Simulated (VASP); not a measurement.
Set up this calculation in VASP 6.6.1, as the native input.

```
Task                   : single point
Functional             : PBE
Potentials or basis    : VASP PAW PBE potentials, release 64 (Zr_sv, O)
Cutoff                 : 600 eV
k mesh                 : 4 × 4 × 4
Occupations            : gaussian, width 0.1 eV
Spin                   : no spin polarisation
Dipole correction      : no
Further INCAR settings : ALGO = Normal; EDIFF = 1e-06; NBANDS = 60
```

The structure of ZrO2 lies in POSCAR:

```
ZrO2
1.0
    5.2834712870      0.0000000000      0.0000000000
    0.0000000000      5.1195991182      0.0000000000
    0.0000000000      0.0000000000      5.1202461551
Zr O
4 8
Direct
    0.0302740600      0.7500012779      0.7490553700
    0.5302740600      0.2499987221      0.7490553700
    1.0302740600      0.2499987221      0.2490553700
    0.5302740600      0.7500012779      0.2490553700
    0.2228216046      0.5000000000      0.4990553700
    0.3377119875      1.0000000000      0.4990553700
    0.8377119875      0.0000000000      0.4990553700
    0.7228216046      0.5000000000      0.4990553700
    0.2228361325      1.0000000000     -0.0009446300
    0.8377265154      0.5000000000     -0.0009446300
    0.7228361325      0.0000000000     -0.0009446300
    0.3377265154      0.5000000000     -0.0009446300
```

These files were run (other wordings do the same):

INCAR

```
PREC = Accurate
ENCUT = 600
EDIFF = 1E-6
ISMEAR = 0
SIGMA = 0.1
LREAL = False
LASPH = True
NELM = 120
ALGO = Normal
ISIF = 2
LWAVE = False
LCHARG = True
GGA = PE
LELF = True
LVHAR = True
NBANDS = 60
GGA_COMPAT = False
```

KPOINTS

```
regular mesh
0
Gamma
  4 4 4
```

Potentials or basis: VASP PAW PBE potentials, release 64 (Zr_sv, O).

Run with:

```sh
$ cat potpaw_PBE.64/Zr_sv/POTCAR potpaw_PBE.64/O/POTCAR > POTCAR
$ mpirun -np 1 vasp_std > vasp.out
```

It gave:

| Quantity | Value |
| --- | --- |
| Pressure | 0.2 GPa |
| Largest force | 0.027 eV/Å |
| Band gap on the k mesh | 4.03 eV |

Run time: 7.6 min on 1 thread of Oxide Virtual Turin-like Processor, with other jobs on the host, peak memory 0.33 GiB.
